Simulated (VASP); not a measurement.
# Ge (Cmcm) in VASP: further runs

Ge is run at these levels: r2SCAN; tasks: single point.

Everything below comes from runs of VASP 6.6.1. Logs are shortened: lines on timing, memory, paths and dates and some standing lists are left out, and cuts for length are marked.

**1. The cell of the first run**

The structure is orthorhombic, space group Cmcm (No. 63). Conventional cell: a = 2.976 Å, b = 5.189 Å, c = 4.728 Å, α = 90.00°, β = 90.00°, γ = 90.00°. Ge (site symmetry m2m) has 12 Ge at 2.92 to 2.99 Å within 3.9 Å.

This isn't the form of Ge at room conditions, which is diamond.

**2. Single point, r2SCAN**

File POSCAR:

```
Ge
1.0
    1.4880529300     -2.5946896100      0.0000000000
    1.4880529300      2.5946896100      0.0000000000
    0.0000000000      0.0000000000      4.7275957900
Ge
2
Direct
    0.6665533705      0.3334466295      0.2500000005
    0.3334466295      0.6665533705      0.7499999995
```

File INCAR.step1:

```
SYSTEM = Ge
PREC     = Accurate       ! precision mode
ENCUT    = 550            ! plane-wave cutoff, eV
ISMEAR   = 0              ! smearing method
SIGMA    = 0.05           ! smearing width, eV
LREAL    = .False.        ! projectors in reciprocal space
LASPH    = .True.         ! aspherical terms in the spheres
NELM     = 120            ! most SCF steps
NBANDS   = 21             ! bands
GGA      = PE             ! functional
ALGO     = Normal         ! electronic algorithm
EDIFF    = 1E-5           ! SCF threshold, eV
LWAVE    = .True.         ! write WAVECAR
LCHARG   = .False.        ! write CHGCAR
GGA_COMPAT= .False.
```

File INCAR.step2:

```
SYSTEM = Ge
PREC     = Accurate       ! precision mode
ENCUT    = 550            ! plane-wave cutoff, eV
EDIFF    = 1E-6           ! SCF threshold, eV
ISMEAR   = 0              ! smearing method
SIGMA    = 0.05           ! smearing width, eV
LREAL    = .False.        ! projectors in reciprocal space
LASPH    = .True.         ! aspherical terms in the spheres
NELM     = 120            ! most SCF steps
ALGO     = Normal         ! electronic algorithm
ISIF     = 2              ! what is computed and relaxed
LWAVE    = .False.        ! write WAVECAR
LCHARG   = .True.         ! write CHGCAR
METAGGA  = R2SCAN         ! meta-GGA
LMIXTAU  = .True.       
LELF     = .True.         ! ELF
LVHAR    = .True.       
NBANDS   = 21             ! bands
ISTART   = 1            
GGA_COMPAT= .False.
```

File KPOINTS:

```
regular mesh
0
Gamma
  4 4 2
  0 0 0
```

Potentials or basis: VASP PAW PBE potentials, release 64 (Ge_d).

Command:

```console
> cat potpaw_PBE.64/Ge_d/POTCAR > POTCAR
> cp INCAR.step1 INCAR
> mpirun -np 1 vasp_std > vasp.out
> cp INCAR.step2 INCAR
> mpirun -np 1 vasp_std > vasp.out
```

OUTCAR:

```text
SYSTEM = Ge
   PREC = Accurate
   ENCUT = 550
   EDIFF = 1E-6
   ISMEAR = 0
   LREAL = .False.
   LASPH = .True.
   NELM = 120
   ISIF = 2
   METAGGA = R2SCAN
   ISTART = 1

 ion  position               nearest neighbor table
   1  0.667  0.333  0.250-
   2  0.333  0.667  0.750-

  LATTYP: Found a base centered orthorhombic cell.
 ALAT       =     2.9761058600
 B/A-ratio  =     1.7436809926
 C/A-ratio  =     1.5885173486

  Lattice vectors:

 A1 = (   1.4880529300,  -2.5946896100,   0.0000000000)
 A2 = (   1.4880529300,   2.5946896100,   0.0000000000)
 A3 = (   0.0000000000,   0.0000000000,   4.7275957900)

Analysis of symmetry for initial positions (statically):
=====================================================================
 Subroutine PRICEL returns:
 Original cell was already a primitive cell.

 Routine SETGRP: Setting up the symmetry group for a
 base centered orthorhombic supercell.

 Subroutine GETGRP returns: Found  8 space group operations
 (whereof  4 operations were pure point group operations)
 out of a pool of  8 trial point group operations.

The static configuration has the point symmetry C_2h.
 The point group associated with its full space group is D_2h.

Analysis of symmetry for dynamics (positions and initial velocities):
=====================================================================
 Subroutine PRICEL returns:
 Original cell was already a primitive cell.

 Routine SETGRP: Setting up the symmetry group for a
 base centered orthorhombic supercell.

 Subroutine GETGRP returns: Found  8 space group operations
 (whereof  4 operations were pure point group operations)
 out of a pool of  8 trial point group operations.

The dynamic configuration has the point symmetry C_2h.
 The point group associated with its full space group is D_2h.

 Subroutine INISYM returns: Found  8 space group operations
 (whereof  4 operations are pure point group operations),
 and found     1 'primitive' translations

----------------------------------------------------------------------------------------

                                     Primitive cell

  volume of cell :      36.5068

  direct lattice vectors                    reciprocal lattice vectors
     1.488052930 -2.594689610  0.000000000     0.336009553 -0.192701277  0.000000000
     1.488052930  2.594689610  0.000000000     0.336009553  0.192701277  0.000000000
     0.000000000  0.000000000  4.727595790     0.000000000  0.000000000  0.211524006

  length of vectors
     2.991106099  2.991106099  4.727595790     0.387345068  0.387345068  0.211524006

  position of ions in fractional coordinates (direct lattice)
     0.666553370  0.333446630  0.250000001
     0.333446630  0.666553370  0.749999999

  ion indices of the primitive-cell ions
   primitive index   ion index
                 1           1
                 2           2

----------------------------------------------------------------------------------------

 KPOINTS: regular mesh

Automatic generation of k-mesh.
 Grid dimensions read from file:
 generate k-points for:    4    4    2

 Generating k-lattice:

  Cartesian coordinates                     Fractional coordinates (reciprocal lattice)
     0.084002388 -0.048175319  0.000000000     0.250000000  0.000000000  0.000000000
     0.084002388  0.048175319  0.000000000     0.000000000  0.250000000  0.000000000
     0.000000000  0.000000000  0.105762003     0.000000000  0.000000000  0.500000000

  Length of vectors
     0.096836267  0.096836267  0.105762003

  Shift w.r.t. Gamma in fractional coordinates (k-lattice)
     0.000000000  0.000000000  0.000000000

 Subroutine IBZKPT returns following result:
 ===========================================

 Found     14 irreducible k-points:

 Following reciprocal coordinates:
            Coordinates               Weight
  0.000000  0.000000  0.000000      1.000000
  0.250000 -0.000000  0.000000      4.000000
  0.500000 -0.000000  0.000000      2.000000
  0.250000  0.250000  0.000000      2.000000
  0.500000  0.250000  0.000000      4.000000
 -0.250000  0.250000  0.000000      2.000000
  0.500000  0.500000  0.000000      1.000000
  0.000000  0.000000  0.500000      1.000000
  0.250000 -0.000000  0.500000      4.000000
  0.500000 -0.000000  0.500000      2.000000
  0.250000  0.250000  0.500000      2.000000
  0.500000  0.250000  0.500000      4.000000
 -0.250000  0.250000  0.500000      2.000000
  0.500000  0.500000  0.500000      1.000000
   k-points           NKPTS =     14   k-points in BZ     NKDIM =     14   number of bands    NBANDS=     21
   number of dos      NEDOS =    301   number of ions     NIONS =      2
   total plane-waves  NPLWV =  20736
   dimension x,y,z NGX =    24 NGY =   24 NGZ =   36
   dimension x,y,z NGXF=    48 NGYF=   48 NGZF=   72
   ions per type =               2
   NGX,Y,Z   is equivalent  to a cutoff of  13.34, 13.34, 12.66 a.u.
   NGXF,Y,Z  is equivalent  to a cutoff of  26.68, 26.68, 25.32 a.u.
 SYSTEM =  Ge
   PREC   = accura    normal or accurate (medium, high low for compatibility)
   ISTART =      1    job   : 0-new  1-cont  2-samecut
   ICHARG =      0    charge: 1-file 2-atom 10-const
   ISPIN  =      1    spin polarized calculation?
   LNONCOLLINEAR =      F non collinear calculations
   LSORBIT =      F    spin-orbit coupling
   LASPH  =      T    aspherical Exc in radial PAW
   ENCUT  =  550.0 eV  40.42 Ry    6.36 a.u.   5.72  5.72  9.04*2*pi/ulx,y,z
   NELM   =    120;   NELMIN=  2; NELMDL=  0     # of ELM steps
   EDIFF  = 0.1E-05   stopping-criterion for ELM
   LREAL  =      F    real-space projection
   EDIFFG = 0.1E-04   stopping-criterion for IOM
   NSW    =      0    number of steps for IOM
   IBRION =     -1    ionic relax: 0-MD 1-quasi-New 2-CG
   NFREE  =      0    steps in history (QN), initial steepest desc. (CG)
   ISIF   =      2    stress and relaxation
   ISYM   =      2    0-nonsym 1-usesym 2-fastsym
   POTIM  = 0.5000    time-step for ionic-motion
   TEBEG  =    0.0;   TEEND  =   0.0 temperature during run
   PSTRESS=    0.0 pullay stress
   NELECT =      28.0000    total number of electrons
   NUPDOWN=      -1.0000    fix difference up-down
   EMIN   =  10.00;   EMAX   =-10.00  energy-range for DOS
   EFERMI =   0.00;   METHOD = LEGACY
   ISMEAR =     0;   SIGMA  =   0.05  broadening in eV -4-tet -1-fermi 0-gaus
   EFERMI_NEDOS =   21; number of points for ismear=-14 and -15
   IALGO  =     38    algorithm
   IMIX   =      4    mixing-type and parameters
     AMIX     =   0.40;   BMIX     =  1.00
     AMIX_MAG =   1.60;   BMIX_MAG =  1.00
  volume/ion in A,a.u.               =      18.25       123.18
  Fermi-wavevector in a.u.,A,eV,Ry     =   1.498544  2.831837 30.553702  2.245634
  Thomas-Fermi vector in A             =   2.610289
   LORBIT       =      0    0 simple, 1 ext, 2 COOP (PROOUT), +10 PAW based schemes
   METAGGA = R2SCAN    functional components
   LHFCALC =     F    Hartree Fock is set to
   AEXX    =    0.0000 exact exchange contribution
   IVDW    =     0    specifies the selected vdW correction
   LEPSILON=     F    determine dielectric tensor
   LRPA    =     F    only Hartree local field effects (RPA)
 non-spin polarized calculation
 Gauss-broadening in eV      SIGMA  =   0.05
  energy-cutoff  :      550.00
  volume of cell :       36.51
 maximum number of plane-waves:      1087
 NGX is ok and might be reduce to    24

 number of electron      28.0000012 magnetization

 Free energy of the ion-electron system (eV)
  ---------------------------------------------------
  ext. energy  EPLUGINS =         0.00000000
  ---------------------------------------------------
  free energy    TOTEN  =       -26.71360359 eV

  energy without entropy =      -26.70870779  energy(sigma->0) =      -26.71115569

 E-fermi :   6.4190     XC(G=0): -12.6951

 val. band max:        6.3698792526   @ k =   0.2500   0.2500   0.5000
 cond. band min:       6.4308109022   @ k =  -0.2500   0.2500   0.0000
 fundamental gap:      0.0609316496
 Fermi energy:         6.4189641665

 k-point     1 :       0.0000    0.0000    0.0000
  band No.  band energies     occupation
      1     -18.5662      2.00000
      2     -18.5515      2.00000
      3     -18.5431      2.00000
      4     -18.5393      2.00000
      5     -18.5332      2.00000
      6     -18.5298      2.00000
[... 13 lines left out ...]
     20      20.6759      0.00000
     21      21.8542      0.00000

 k-point     2 :       0.2500   -0.0000    0.0000
  band No.  band energies     occupation
      1     -18.5857      2.00000
      2     -18.5514      2.00000
      3     -18.5450      2.00000
      4     -18.5420      2.00000
      5     -18.5258      2.00000
      6     -18.4953      2.00000
[... 13 lines left out ...]
     20      20.2169      0.00000
     21      21.5331      0.00000

 k-point     3 :       0.5000   -0.0000    0.0000
  band No.  band energies     occupation
      1     -18.6125      2.00000
      2     -18.5806      2.00000
      3     -18.5611      2.00000
      4     -18.5467      2.00000
      5     -18.5013      2.00000
      6     -18.5008      2.00000
[... 13 lines left out ...]
     20      19.0476      0.00000
     21      20.3449      0.00000
[... 217 lines left out ...]
 k-point    13 :      -0.2500    0.2500    0.5000
  band No.  band energies     occupation
      1     -18.5762      2.00000
      2     -18.5762      2.00000
      3     -18.5418      2.00000
      4     -18.5418      2.00000
      5     -18.5153      2.00000
      6     -18.5153      2.00000
[... 13 lines left out ...]
     20      16.8527      0.00000
     21      22.8047      0.00000

 k-point    14 :       0.5000    0.5000    0.5000
  band No.  band energies     occupation
      1     -18.5879      2.00000
      2     -18.5879      2.00000
      3     -18.5648      2.00000
      4     -18.5648      2.00000
      5     -18.5026      2.00000
      6     -18.5026      2.00000
[... 13 lines left out ...]
     20      16.2592      0.00000
     21      17.6334      0.00000

------------------------ aborting loop because EDIFF is reached ----------------------------------------

  FORCE on cell =-STRESS in cart. coord.  units (eV):
  Direction    XX          YY          ZZ          XY          YZ          ZX
  --------------------------------------------------------------------------------------
  -------------------------------------------------------------------------------------
  Total       -1.0068418     -0.5319604     -0.3009018      0.0000000     -0.0000000      0.0000000
  in kB      -44.1873255    -23.3461749    -13.2056943      0.0000000     -0.0000000      0.0000000
  external PRESSURE =     -26.9130649 kB  Pullay stress =       0.0000000 kB

 VOLUME and BASIS-vectors are now :
 -----------------------------------------------------------------------------
  energy-cutoff  :      550.00
  volume of cell :       36.51
      direct lattice vectors                 reciprocal lattice vectors
     1.488052930 -2.594689610  0.000000000     0.336009553 -0.192701277  0.000000000
     1.488052930  2.594689610  0.000000000     0.336009553  0.192701277  0.000000000
     0.000000000  0.000000000  4.727595790     0.000000000  0.000000000  0.211524006

 POSITION                                       TOTAL-FORCE (eV/Angst)
 -----------------------------------------------------------------------------------
      1.48805     -0.86431      1.18190         0.000000      0.011779      0.000000
      1.48805      0.86431      3.54570         0.000000     -0.011779      0.000000
 -----------------------------------------------------------------------------------
    total drift:                               -0.000001      0.000000      0.000000

  FREE ENERGIE OF THE ION-ELECTRON SYSTEM (eV)
  ---------------------------------------------------
  free  energy   TOTEN  =       -26.7136035906 eV

  energy  without entropy=      -26.7087077855  energy(sigma->0) =      -26.71115569
```

It took 33 s on 1 thread of Intel Xeon 8481C, shared host; peak memory 0.16 GiB.

Results:

| Quantity | Value |
| --- | --- |
| Free energy | -26.7136 eV |
| Pressure | -2.7 GPa |
| Largest force | 0.012 eV/Å |
| Band gap on the k mesh | zero (bands 14 and 15 overlap by 8.54 eV) |

Forces on the atoms (eV/Å):
```
Ge   0.000  0.012  0.000
Ge   0.000 -0.012  0.000
```

Caveat: the k points lie up to 0.66 Å⁻¹ apart, too coarse for converged energies and pressures of a metal; the PAW data sets were made with another functional, which shifts forces and pressure a little.

**3. Single point, r2SCAN**

POSCAR is that of step 2.

File INCAR.step1:

```
SYSTEM = Ge
  PREC = Accurate
  ENCUT = 550
  ISMEAR = 0
  SIGMA = 0.05
  LREAL = .FALSE.
  LASPH = .TRUE.
  NELM = 120
  NBANDS = 21
  GGA = PE
  ALGO = Normal
  EDIFF = 1E-5
  LWAVE = .TRUE.
  LCHARG = .FALSE.
  GGA_COMPAT = .FALSE.
```

File INCAR.step2:

```
SYSTEM = Ge
  PREC = Accurate
  ENCUT = 550
  EDIFF = 1E-6
  ISMEAR = 0
  SIGMA = 0.05
  LREAL = .FALSE.
  LASPH = .TRUE.
  NELM = 120
  ALGO = Normal
  ISIF = 2
  LWAVE = .FALSE.
  LCHARG = .FALSE.
  METAGGA = R2SCAN
  LMIXTAU = .TRUE.
  NBANDS = 21
  ISTART = 1
  GGA_COMPAT = .FALSE.
```

File KPOINTS:

```
regular mesh
0
G
  3 3 2
  0 0 0
```

Potentials or basis: VASP PAW PBE potentials, release 64 (Ge_d).

Command:

```console
> cat potpaw_PBE.64/Ge_d/POTCAR > POTCAR
> cp INCAR.step1 INCAR
> mpirun -np 1 vasp_std > vasp.out
> cp INCAR.step2 INCAR
> mpirun -np 1 vasp_std > vasp.out
```

Run time: 31 s. Hardware: 1 thread of Intel Xeon 8481C, shared host; peak memory 0.15 GiB.

The run converged. Its results:

* Free energy: -27.5628 eV
* Pressure: -3.6 GPa
* Largest force: 0.064 eV/Å
* Band gap on the k mesh: zero (bands 14 and 15 overlap by 9.48 eV)

Forces in eV/Å, atoms in the order of the input:
```
Ge   0.000 -0.064  0.000
Ge   0.000  0.064  0.000
```

Stress tensor (GPa, compression positive):
```
  6.29   0.00   0.00
  0.00   8.01   0.00
  0.00   0.00 -25.15
```

Levels at points of the mesh, in eV from the Fermi level:
```csv
k point,band 11,band 12,band 13,band 14,band 15,band 16,band 17,band 18
"(0.00, 0.00, 0.00)",-14.12,-7.81,-5.92,6.94,7.08,9.17,9.29,10.70
"(0.00, 0.00, 0.50)",-12.35,-12.35,1.99,1.99,8.16,8.16,8.29,8.29
```

Caveat: the k points lie up to 0.81 Å⁻¹ apart, too coarse for converged energies and pressures of a metal; the PAW data sets were made with another functional, which shifts forces and pressure a little.

The gap in the log of VASP goes by the Fermi energy; the results here count the filled bands.